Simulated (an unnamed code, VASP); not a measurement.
Zr2Si2C in VASP and in the unnamed code

Contents of INCAR:

```
PREC = Accurate
ENCUT = 520
EDIFF = 1E-6
ISMEAR = 0
SIGMA = 0.1
LREAL = F
LASPH = T
NELM = 80
ALGO = Fast
ISIF = 2
LWAVE = F
LCHARG = F
GGA = PE
NBANDS = 26
```

Contents of KPOINTS:

```
Automatic mesh
0
Gamma
  6 6 4
```

File POSCAR:

```
Zr2Si2C
1.0
    4.6173540200      0.0000000000      0.0000000000
   -2.3086770100      3.9987458800      0.0000000000
    0.0000000000      0.0000000000      5.1267339700
Zr Si C
2 2 1
Direct
    0.6666666700      0.3333333300      0.5000000000
    0.3333333300      0.6666666700      0.5000000000
    0.0000000000      0.0000000000      0.7197330900
    0.0000000000      0.0000000000      0.2802669100
    0.0000000000      0.0000000000      0.0000000000
```

Input for the unnamed code:

```yaml
crystal:
  lattice:
    - [4.61735402, 0.0, 0.0]
    - [-2.30867701, 3.99874588, 0.0]
    - [0.0, 0.0, 5.12673397]
  atoms:
    - { symbol: Zr, position: [0.66666667, 0.33333333, 0.5] }
    - { symbol: Zr, position: [0.33333333, 0.66666667, 0.5] }
    - { symbol: Si, position: [0.0, 0.0, 0.71973309] }
    - { symbol: Si, position: [0.0, 0.0, 0.28026691] }
    - { symbol: C, position: [0.0, 0.0, 0.0] }
basis:
  ecutwfc: 420
kpoints:
  mp_grid: { grid: [6, 6, 4] }
hamiltonian:
  xc: pbe
scf:
  occupations: { method: gaussian, width: 0.1 }
  lower_state_search: "off"
output:
  forces: true
  stress: true
  eigenvalues: true
```

Alike in both runs: task single point; functional PBE; k mesh 6 × 6 × 4; occupations gaussian, width 0.1 eV; no spin polarisation.

```csv
,VASP,unnamed code
version,VASP 6.6.1,unnamed code
potentials or method,"VASP PAW PBE potentials, release 64 (Zr_sv, Si, C)","scalar-relativistic, plane waves, PAW"
plane-wave cutoff (eV),520,420
valence electrons in the cell,36,36
```

VASP gave:

```
gap on the k mesh at the Fermi level (eV) : none
rms of the force components (eV/Å)        : 5.867
```

What did the unnamed code give for the same quantities?

gap on the k mesh at the Fermi level (eV): none; rms of the force components (eV/Å): 5.939.

Atom by atom the forces differ by 0.072 eV/Å (rms over components). A gap of «none» marks a metal or a gap that the smearing closes.

Time and hardware:

- unnamed code: 1.4 s of wall time on 1 thread of an AMD EPYC 9R45 (Zen 5), started by `dft run input.yaml --threads 1 --pin off --max-ram 2560MiB --backend cpu --events-out ev --progress --plain --runs-dir out`.

Each time is that of a single run on a host shared with other jobs, which can slow it. A run may also have computed things that aren't shown. The unnamed code was a development build. These times show the scale of the cost.
